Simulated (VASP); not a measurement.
NiH3, 4 atoms in the cell. The structure is cubic, space group Fm-3m (No. 225). Conventional cell: a = 5.134 Å, b = 5.134 Å, c = 5.134 Å, α = 90.00°, β = 90.00°, γ = 90.00°. Ni (site symmetry m-3m) has 14 H at 2.22 to 2.57 Å within 2.9 Å. Within 2.9 Å of H (site symmetry -43m) lie 4 Ni at 2.22 Å and 10 H at 2.22 to 2.57 Å. H (site symmetry m-3m) has 8 H at 2.22 Å and 6 Ni at 2.57 Å within 2.9 Å. The cell was generated, and may not be a known phase.

| Quantity | Value |
| --- | --- |
| Program | VASP 6.6.1 |
| Task | relaxation of cell and atoms |
| Functional | PBE |
| Potentials or basis | VASP PAW PBE potentials, release 64 (Ni, H) |
| Cutoff | 600 eV |
| k mesh | 5 × 5 × 5 |
| Occupations | gaussian, width 0.15 eV |
| Spin | collinear spin, ferromagnetic start |
| Starting moments | [2.0, 0.0, 0.0, 0.0] μB |
| Dipole correction | no |
| Further INCAR settings | ALGO = Normal; EDIFF = 1e-07; IBRION = 2; EDIFFG = -0.08; NSW = 36; ISIF = 3 |

Potentials or basis: VASP PAW PBE potentials, release 64 (Ni, H).

Command:

```sh
$ cat potpaw_PBE.64/Ni/POTCAR potpaw_PBE.64/H/POTCAR > POTCAR
$ mpirun -np 1 vasp_std > vasp.out
```

Hardware: 1 thread of Intel Xeon 8259CL, with other jobs on the host.

**Question.** How long does it take, and how much memory?

**Answer.** Run time: 3.4 min on 1 thread of Intel Xeon 8259CL, on a shared host, peak memory 0.2 GiB. Counts: scf iterations 80, k points 10, ion steps 6.
